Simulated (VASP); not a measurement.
Ta: single point with PBEsol

The system is Ta.

```
Ta
1.0
     2.86067    0.00000    0.00000
    -1.43033    2.47741    0.00000
     0.00000    0.00000    5.17062
Ta
2
Direct
  0.66667 0.33333 0.75000
  0.33333 0.66667 0.25000
```

This isn't the form of Ta at room conditions, which is bcc.

* Program: VASP 6.6.1
* Task: single point
* Functional: PBEsol
* Potentials or basis: VASP PAW PBE potentials, release 64 (Ta_pv)
* Cutoff: 500 eV
* k mesh: 9 × 9 × 5
* Occupations: methfessel-paxton, width 0.1 eV
* Spin: no spin polarisation
* Dipole correction: no
* Further INCAR settings: ALGO = Normal; EDIFF = 1e-06; NBANDS = 18

```yaml
Pressure: -1.9 GPa
Band_gap_on_the_k_mesh: zero (bands 11 and 12 overlap by 1.59 eV)
```

Stress tensor (GPa, compression positive):
```
-1.94  0.00  0.00
 0.00 -1.94  0.00
 0.00  0.00 -1.78
```

Levels at points of the mesh, in eV from the Fermi level:
| k point | band 8 | band 9 | band 10 | band 11 | band 12 | band 13 | band 14 | band 15 |
| --- | --- | --- | --- | --- | --- | --- | --- | --- |
| (0.00, 0.00, 0.00) | -5.05 | -0.76 | -0.16 | 0.60 | 0.60 | 1.15 | 1.15 | 3.15 |

Run time: 18 s on 1 thread of Intel(R) Xeon(R) Processor (Emerald Rapids), on a shared host, peak memory 0.16 GiB.

Caveat: the PAW data sets were made with another functional, which shifts forces and pressure a little; spin-orbit coupling is left out, which moves the levels of the heavy elements.
